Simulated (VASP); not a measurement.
Crystal: KTaO3.

```
CELL_PARAMETERS angstrom
3.98830 0.00000 0.00000
0.00000 3.98830 0.00000
0.00000 0.00000 3.98830
ATOMIC_POSITIONS crystal
Ta 0.00000 0.00000 0.00000
K 0.50000 0.50000 0.50000
O 0.00000 0.00000 0.50000
O 0.00000 0.50000 0.00000
O 0.50000 0.00000 0.00000
```

Base run:

| Property | Result |
| --- | --- |
| Program | VASP 6.6.1 |
| Functional | PBEsol |
| Potentials or basis | VASP PAW PBE potentials, release 64 (Ta_sv_GW, K_sv, O) |
| Cutoff | 700 eV |
| k mesh | 5 × 5 × 5 |
| Occupations | fermi-dirac, width 0.05 eV |
| Spin | non-collinear spin, zero start, spin-orbit coupling |
| Starting moments | [[0.0, 0.0, 0.0], [0.0, 0.0, 0.0], [0.0, 0.0, 0.0], [0.0, 0.0, 0.0], [0.0, 0.0, 0.0]] μB |

Its results: pressure -0.2 GPa; net moment 0.00 μB per cell.

Task: The run is repeated on the same cell with these changes: functional from PBEsol to PBE. What comes out?

Result: Pressure 5.6 GPa; net moment 0.00 μB per cell.

PBE binds less tightly than PBEsol, so the same cell stands under more pressure.

Caveats: the PAW data sets were made with another functional, which shifts forces and pressure a little (at least some runs); the cell stands under pressure (at least some runs).

Wall time of the runs with 5 atoms in the input: PBEsol single point with spin-orbit coupling, 3.5 min on one MPI rank of AMD EPYC 7R13 (Zen 3); PBE single point with spin-orbit coupling, 3.7 min on one MPI rank of AMD EPYC 7R43 (Zen 3). Launch command: `mpirun -np 1 vasp_ncl > vasp.out`. The times give a sense of scale, and aren't a controlled comparison. The hosts were shared with other jobs.
